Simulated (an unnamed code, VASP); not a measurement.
## Li2O: VASP beside the unnamed code

```
Li O
1.0
     0.00000    2.11610    2.75093
     2.11610    0.00000    2.75093
     2.11610    2.11610    0.00000
Li O
2 1
Direct
  0.25000 0.25000 0.25000
  0.75000 0.75000 0.75000
  0.00000 0.00000 0.00000
```

Alike in both runs: task single point; functional PBE; k mesh 10 × 10 × 10; occupations gaussian, width 0.05 eV; no spin polarisation.

|  | VASP | unnamed code |
| --- | --- | --- |
| version | VASP 6.6.1 | unnamed code |
| potentials or method | VASP PAW PBE potentials, release 64 (Li_sv, O) | scalar-relativistic, plane waves, PAW |
| plane-wave cutoff (eV) | 750 | 420 |
| valence electrons in the cell | 12 | 12 |

VASP gave:

- gap on the k mesh at the Fermi level (eV): 4.07
- least direct gap on the mesh (eV): 4.74
- pressure (GPa): 0.1
- traceless stress, the component that is largest in VASP (GPa): -39.91

What did the unnamed code give for the same quantities?

gap on the k mesh at the Fermi level (eV): 4.09; least direct gap on the mesh (eV): 4.74; pressure (GPa): 0.4; traceless stress, the component that is largest in VASP (GPa): -39.91.

Run times:

|  | VASP | unnamed code |
| --- | --- | --- |
| wall time | not given | 2.3 s |
| run on | 1 core | 1 thread |
| processor | Intel Xeon 8259CL | Arm Neoverse N1 |
| launch command | `mpirun -np 1 vasp_std > vasp.out` | `dft run input.yaml --threads 1 --pin off --max-ram 2560MiB --backend cpu --events-out ev --progress --plain --runs-dir out` |

Each run was timed once on a shared host, so it is rough. A run may also have computed things that aren't shown. The unnamed code was a development build. These times show the scale of the cost.
